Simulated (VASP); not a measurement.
SiW16S36 (a cell with a defect), 53 atoms in the cell. The cell holds a defect, 53 atoms: a = 9.381 Å, b = 9.381 Å, c = 12.165 Å, α = 90.00°, β = 90.00°, γ = 120.00°. 

- Program: VASP 6.6.1
- Task: single point
- Functional: PBE
- Potentials or basis: VASP PAW PBE potentials, release 64 (W_sv, Si, S)
- Cutoff: 400 eV
- k mesh: 1 × 1 × 1, shifted
- Occupations: fermi-dirac, width 0.01 eV
- Spin: no spin polarisation
- Dipole correction: no
- Charge: -4
- Further INCAR settings: LREAL = Auto; ALGO = Normal; EDIFF = 1e-06; NBANDS = 254; NELECT = 448.0

Potentials or basis: VASP PAW PBE potentials, release 64 (W_sv, Si, S).

Run with:

```bash
$ cat potpaw_PBE.64/W_sv/POTCAR potpaw_PBE.64/Si/POTCAR potpaw_PBE.64/S/POTCAR > POTCAR
$ mpirun -np 1 vasp_std > vasp.out
```

Hardware: 1 thread of Intel(R) Xeon(R) Platinum 8375C CPU @ 2.90GHz (Ice Lake) (shared host).

**Question.** Estimate the wall time of this run.

**Answer.** It took 48 min on 1 thread of Intel(R) Xeon(R) Platinum 8375C CPU @ 2.90GHz (Ice Lake), with other jobs on the host, peak memory 1 GiB. Counts: scf iterations 20, k points 6.
